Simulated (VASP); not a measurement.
The system is CuO.

```
Cu O
1.0
     2.34185   -1.71130    0.00000
     2.34185    1.71130    0.00000
    -0.85003    0.00000    5.05787
Cu O
2 2
Direct
  0.50000 0.00000 0.50000
  0.00000 0.50000 0.00000
  0.41840 0.58160 0.75000
  0.58160 0.41840 0.25000
```

```yaml
Program: VASP 6.6.1
Task: relaxation of cell and atoms
Functional: LDA
Potentials_or_basis: VASP PAW LDA potentials, release 64 (Cu_sv_GW, O)
Cutoff: 820 eV
k_mesh: 10 × 10 × 5
Occupations: fermi-dirac, width 0.05 eV
Spin: no spin polarisation
```

At the start: pressure -9.8 GPa; volume 10.13 Å³/atom.

Q: How do energy, volume and symmetry change on relaxing?

A: Over 33 steps the energy falls by 35.3 meV/atom and the volume is 10.15 Å³/atom (+0.1 %); space group C2/c (No. 15, to 0.1 Å) before and after.

Step by step:
```tsv
step	energy change (eV)	largest force (eV/Å)	pressure (GPa)	volume (Å³)
1	0.0000	0.4463	-9.83	40.54
2	-0.0175	0.0019	11.50	37.00
3	-0.0735	0.2281	0.57	38.58
4	-0.0735	0.2220	0.76	38.55
5	-0.0804	0.1553	0.71	38.64
6	-0.0875	0.0086	0.74	38.82
7	-0.0940	0.0356	-0.03	39.07
8	-0.1060	0.1091	-2.29	39.81
9	-0.1013	0.2060	-6.22	41.25
10	-0.1087	0.1372	-3.42	40.24
11	-0.1114	0.1367	-3.20	40.25
12	-0.1183	0.1325	-2.49	40.27
13	-0.1275	0.1296	-1.14	40.29
14	-0.1285	0.1294	1.59	40.25
15	-0.1309	0.1253	0.43	40.28
16	-0.1323	0.1081	0.23	40.34
17	-0.1344	0.0726	-0.15	40.47
18	-0.1349	0.0019	-0.93	40.71
19	-0.1353	0.0306	-0.53	40.61
20	-0.1361	0.0206	-0.09	40.51
21	-0.1364	0.0108	0.42	40.41
22	-0.1365	0.0074	0.66	40.37
23	-0.1371	0.0114	0.51	40.40
24	-0.1380	0.0255	0.00	40.47
25	-0.1381	0.0288	-0.06	40.48
26	-0.1387	0.0286	0.01	40.49
27	-0.1400	0.0318	0.14	40.50
28	-0.1408	0.0446	0.41	40.52
29	-0.1412	0.0201	-0.31	40.66
30	-0.1412	0.0227	-0.30	40.65
31	-0.1412	0.0248	-0.17	40.63
32	-0.1412	0.0241	-0.18	40.64
33	-0.1413	0.0013	0.03	40.59
```

Final structure:
```xyz
4
Lattice="2.1329 -1.8810 0.1198 2.1329 1.8810 0.1198 -0.5015 0.0000 5.0306" Properties=species:S:1:pos:R:3 pbc="T T T"
Cu    0.8157   -0.9405    2.5752
Cu    3.1993   -0.9405    0.1797
O     1.7567    0.0538    3.8928
O     2.0075   -0.0538    1.3775
```

Time and hardware: the LDA cell relaxation behind this (4 atoms in its input) took 67 min (wall time) on one MPI rank of Intel Xeon 6975P-C (Granite Rapids). Command: `mpirun -np 1 vasp_std > vasp.out`. The host was shared with other jobs.
